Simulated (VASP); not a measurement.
# CsBr (Pm-3m) in VASP: elastic constants with PBEsol

Aim: the elastic constants of CsBr with PBEsol.

Everything below comes from runs of VASP 6.6.1. Logs are shortened: lines on timing, memory, paths and dates and some standing lists are left out, and cuts for length are marked.

## (1) The cell of the first run

It takes space group Pm-3m (No. 221, cubic). Conventional cell: a = 4.135 Å, b = 4.135 Å, c = 4.135 Å, α = 90.00°, β = 90.00°, γ = 90.00°. Within 4.7 Å of Cs (site symmetry m-3m) lie 8 Br at 3.58 Å and 6 Cs at 4.13 Å. Br (site symmetry m-3m) has 8 Cs at 3.58 Å and 6 Br at 4.13 Å within 4.7 Å.

## (2) Elastic constants, PBEsol

Input file INCAR:

```
SYSTEM = CsBr
PREC = Accurate ; ENCUT = 500
EDIFF = 1E-8 ; ISMEAR = 0
SIGMA = 0.01 ; LREAL = .FALSE.
LASPH = .TRUE. ; NELM = 120
ALGO = Normal ; ISIF = 3
LWAVE = .FALSE. ; LCHARG = .TRUE.
GGA = PS ; NBANDS = 15
IBRION = 6 ; NFREE = 2
POTIM = 0.015 ; NSW = 1
GGA_COMPAT = .FALSE.
```

Input file KPOINTS:

```
regular mesh
0
G
  6 6 6
  0 0 0
```

Input file POSCAR:

```
CsBr
1.0
    4.1348000000      0.0000000000      0.0000000000
    0.0000000000      4.1348000000      0.0000000000
    0.0000000000      0.0000000000      4.1348000000
Cs Br
1 1
Direct
    0.0000000000      0.0000000000      0.0000000000
    0.5000000000      0.5000000000      0.5000000000
```

Potentials or basis: VASP PAW PBE potentials, release 64 (Cs_sv, Br).

Command:

```console
> cat potpaw_PBE.64/Cs_sv/POTCAR potpaw_PBE.64/Br/POTCAR > POTCAR
> mpirun -np 1 vasp_std > vasp.out
```

OUTCAR:

```text
SYSTEM = CsBr
   PREC = Accurate
   ENCUT = 500
   EDIFF = 1E-8
   ISMEAR = 0
   LREAL = .FALSE.
   LASPH = .TRUE.
   NELM = 120
   ISIF = 3
   GGA = PS
   IBRION = 6
   NFREE = 2
   POTIM = 0.015
   NSW = 1

 ion  position               nearest neighbor table
   1  0.000  0.000  0.000-
   2  0.500  0.500  0.500-

  LATTYP: Found a simple cubic cell.
 ALAT       =     4.1348000000

  Lattice vectors:

 A1 = (   4.1348000000,   0.0000000000,   0.0000000000)
 A2 = (   0.0000000000,   4.1348000000,   0.0000000000)
 A3 = (   0.0000000000,   0.0000000000,   4.1348000000)

Analysis of symmetry for initial positions (statically):
=====================================================================
 Subroutine PRICEL returns:
 Original cell was already a primitive cell.

 Routine SETGRP: Setting up the symmetry group for a
 simple cubic supercell.

 Subroutine GETGRP returns: Found 48 space group operations
 (whereof 48 operations were pure point group operations)
 out of a pool of 48 trial point group operations.

The static configuration has the point symmetry O_h .

Analysis of symmetry for dynamics (positions and initial velocities):
=====================================================================
 Subroutine PRICEL returns:
 Original cell was already a primitive cell.

 Routine SETGRP: Setting up the symmetry group for a
 simple cubic supercell.

 Subroutine GETGRP returns: Found 48 space group operations
 (whereof 48 operations were pure point group operations)
 out of a pool of 48 trial point group operations.

The dynamic configuration has the point symmetry O_h .

 Subroutine INISYM returns: Found 48 space group operations
 (whereof 48 operations are pure point group operations),
 and found     1 'primitive' translations

----------------------------------------------------------------------------------------

                                     Primitive cell

  volume of cell :      70.6909

  direct lattice vectors                    reciprocal lattice vectors
     4.134800000  0.000000000  0.000000000     0.241849666  0.000000000  0.000000000
     0.000000000  4.134800000  0.000000000     0.000000000  0.241849666  0.000000000
     0.000000000  0.000000000  4.134800000     0.000000000  0.000000000  0.241849666

  length of vectors
     4.134800000  4.134800000  4.134800000     0.241849666  0.241849666  0.241849666

  position of ions in fractional coordinates (direct lattice)
     0.000000000  0.000000000  0.000000000
     0.500000000  0.500000000  0.500000000

  ion indices of the primitive-cell ions
   primitive index   ion index
                 1           1
                 2           2

----------------------------------------------------------------------------------------

 KPOINTS: regular mesh

Automatic generation of k-mesh.
 Grid dimensions read from file:
 generate k-points for:    6    6    6

 Generating k-lattice:

  Cartesian coordinates                     Fractional coordinates (reciprocal lattice)
     0.040308278  0.000000000  0.000000000     0.166666667  0.000000000  0.000000000
     0.000000000  0.040308278  0.000000000     0.000000000  0.166666667  0.000000000
     0.000000000  0.000000000  0.040308278     0.000000000  0.000000000  0.166666667

  Length of vectors
     0.040308278  0.040308278  0.040308278

[... 104 lines left out ...]
  -------------------------------------------------------------------------------------
  Total        0.6980192      0.6980192      0.6980192     -0.0000000      0.0000000     -0.0000000
  in kB       15.8202903     15.8202903     15.8202903     -0.0000000      0.0000000     -0.0000000
  external PRESSURE =      15.8202903 kB  Pullay stress =       0.0000000 kB
[... 89 lines left out ...]
  FREE ENERGIE OF THE ION-ELECTRON SYSTEM (eV)
  ---------------------------------------------------
  free  energy   TOTEN  =        -6.3072106196 eV

  energy  without entropy=       -6.3072106196  energy(sigma->0) =       -6.30721062

[... ionic steps 4 to 14 ...]

--------------------------------------- Ionic step       15  -------------------------------------------

 number of electron      16.0000003 magnetization

------------------------ aborting loop because EDIFF is reached ----------------------------------------
[... 67 lines left out ...]
--------------------------------------- Ionic step       17  -------------------------------------------

 number of electron      16.0000000 magnetization

 Free energy of the ion-electron system (eV)
  ---------------------------------------------------
  ext. energy  EPLUGINS =         0.00000000
  ---------------------------------------------------
  free energy    TOTEN  =        -6.31955238 eV

  energy without entropy =       -6.31955238  energy(sigma->0) =       -6.31955238

 E-fermi :   0.2444     XC(G=0):  -8.7764

 val. band max:        0.2015069484   @ k =   0.0000   0.0000   0.0000
 cond. band min:       4.8086961748   @ k =   0.0000   0.0000   0.0000
 fundamental gap:      4.6071892263
 Fermi energy:         0.2444015388

 k-point     1 :       0.0000    0.0000    0.0000
  band No.  band energies     occupation
      1     -19.4679      2.00000
      2     -12.3639      2.00000
      3      -5.9910      2.00000
      4      -5.9910      2.00000
      5      -5.9909      2.00000
      6       0.2012      2.00000
      7       0.2015      2.00000
      8       0.2015      2.00000
      9       4.8087      0.00000
     10       4.8094      0.00000
     11       4.9408      0.00000
     12       9.6008      0.00000
     13       9.6013      0.00000
     14       9.6013      0.00000
[... 401 lines left out ...]
      2     -12.3759      2.00000
      3      -6.2188      2.00000
      4      -6.0150      2.00000
      5      -5.9142      2.00000
      6      -0.5234      2.00000
      7      -0.0194      2.00000
      8       0.0774      2.00000
      9       5.4349      0.00000
     10       5.9791      0.00000
     11       6.1001      0.00000
     12       8.8157      0.00000
     13       9.1567      0.00000
     14      10.2195      0.00000
     15      11.5230      0.00000

 [... further k-points ...]

------------------------ aborting loop because EDIFF is reached ----------------------------------------

  FORCE on cell =-STRESS in cart. coord.  units (eV):
  Direction    XX          YY          ZZ          XY          YZ          ZX
  --------------------------------------------------------------------------------------
  -------------------------------------------------------------------------------------
  Total        0.6982776      0.6988124      0.6988124      0.0000000      0.0000000      0.0000000
  in kB       15.8261454     15.8382662     15.8382662      0.0000000      0.0000000      0.0000000
  external PRESSURE =      15.8342259 kB  Pullay stress =       0.0000000 kB
[... 17 lines left out ...]
  FREE ENERGIE OF THE ION-ELECTRON SYSTEM (eV)
  ---------------------------------------------------
  free  energy   TOTEN  =        -6.3195523764 eV

  energy  without entropy=       -6.3195523764  energy(sigma->0) =       -6.31955238

 INTERNAL STRAIN TENSORS FROM STRAINED CELLS
 ============================================

 INTERNAL STRAIN TENSOR FOR ION    1 for displacements in x,y,z  (eV/Angst):
          X           Y           Z          XY          YZ          ZX
  --------------------------------------------------------------------------------
  x     0.00000     0.00000     0.00000     0.00000     0.00000    -0.00000
  y     0.00000     0.00000     0.00000     0.00000     0.00000     0.00000
  z     0.00000     0.00000     0.00000     0.00000     0.00000     0.00000

 INTERNAL STRAIN TENSORS FROM DISPLACED ATOMS
 ============================================

 INTERNAL STRAIN TENSOR FOR ION    1 for displacements in x,y,z  (eV/Angst):
          X           Y           Z          XY          YZ          ZX
  --------------------------------------------------------------------------------
  x     0.00000     0.00000     0.00000     0.00000     0.00000     0.00000
  y     0.00000     0.00000     0.00000     0.00000     0.00000     0.00000
  z     0.00000     0.00000     0.00000     0.00000     0.00000     0.00000

 INTERNAL STRAIN TENSOR FOR ION    2 for displacements in x,y,z  (eV/Angst):
          X           Y           Z          XY          YZ          ZX
  --------------------------------------------------------------------------------
  x     0.00000     0.00000     0.00000     0.00000     0.00000     0.00000
  y     0.00000     0.00000     0.00000     0.00000     0.00000     0.00000
  z     0.00000     0.00000     0.00000     0.00000     0.00000     0.00000

 Eigenvectors and eigenvalues of the dynamical matrix
 ----------------------------------------------------

   1 f  =    2.597430 THz    16.320137 2PiTHz   86.640955 cm-1    10.742105 meV
             X         Y         Z           dx          dy          dz
      0.000000  0.000000  0.000000    -0.000000   -0.000000   -0.609754
      2.067400  2.067400  2.067400     0.000000    0.000000    0.792591
[... 21 lines left out ...]
   6 f/i=    0.009885 THz     0.062108 2PiTHz    0.329724 cm-1     0.040880 meV
             X         Y         Z           dx          dy          dz
      0.000000  0.000000  0.000000     0.690881   -0.367874   -0.124711
      2.067400  2.067400  2.067400     0.531507   -0.283011   -0.095942

--------------------------------------------------------------------------------------------------------

 ELASTIC MODULI CONTR FROM IONIC RELAXATION (kBar)
 Direction    XX          YY          ZZ          XY          YZ          ZX
 --------------------------------------------------------------------------------
 XX           0.0000      0.0000      0.0000      0.0000      0.0000      0.0000
 YY           0.0000      0.0000      0.0000      0.0000      0.0000      0.0000
 ZZ           0.0000      0.0000      0.0000      0.0000      0.0000      0.0000
 XY           0.0000      0.0000      0.0000      0.0000      0.0000      0.0000
 YZ           0.0000      0.0000      0.0000      0.0000      0.0000      0.0000
 ZX           0.0000      0.0000      0.0000      0.0000      0.0000      0.0000
 --------------------------------------------------------------------------------

 TOTAL ELASTIC MODULI (kBar)
 Direction    XX          YY          ZZ          XY          YZ          ZX
 --------------------------------------------------------------------------------
 XX         383.2005    141.3044    141.3044      0.0000     -0.0000     -0.0000
 YY         141.3044    383.2005    141.3044     -0.0000      0.0000      0.0000
 ZZ         141.3044    141.3044    383.2005      0.0000      0.0000     -0.0000
 XY           0.0000     -0.0000      0.0000    140.6596      0.0000      0.0000
 YZ          -0.0000      0.0000      0.0000      0.0000    140.6596      0.0000
 ZX          -0.0000      0.0000     -0.0000      0.0000      0.0000    140.6596
 --------------------------------------------------------------------------------
```

Run time: 13 min. Hardware: 1 thread of Oxide Virtual Turin-like, shared host; peak memory 0.24 GiB.

What came out:

- Elastic constants C11, C12, C44: 40, 16, 14 GPa
- Voigt bulk modulus: 24 GPa
- Highest phonon frequency at Γ, LO-TO splitting left out: 87 cm⁻¹

Phonon frequencies in cm⁻¹ (negative: imaginary):
```csv
q point,frequencies
"(0.000, 0.000, 0.000)",0 0 0 87 87 87
```

Elastic tensor in Voigt notation (GPa, in the Cartesian axes of the cell as first typed):
```
40 16 16  0  0  0
16 40 16  0  0  0
16 16 40  0  0  0
 0  0  0 14  0  0
 0  0  0  0 14  0
 0  0  0  0  0 14
```

Clamped-ion elastic tensor (GPa):
```
40 16 16  0  0  0
16 40 16  0  0  0
16 16 40  0  0  0
 0  0  0 14  0  0
 0  0  0  0 14  0
 0  0  0  0  0 14
```

Pressure term: the cell is under a pressure of 1.6 GPa, the mean of the first three numbers on the first "in kB" line of OUTCAR. By the convention of its IBRION = 6 tables, VASP leaves the pressure out of the nine constants of the upper-left block (C11, C12, …, C33). The slopes of stress against strain, which give the moduli and decide stability, include it. So 1.6 GPa was added to those nine, and the others, such as C44, are unchanged. That makes C11 40 GPa in place of 38, and the Voigt bulk modulus 24 GPa in place of 22. The table in the OUTCAR excerpt is as VASP printed it.

Caveat: the cell is under stress, which shifts elastic constants; the PAW data sets were made with another functional, which shifts forces and pressure a little; spin-orbit coupling is left out, which moves the levels of the heavy elements.
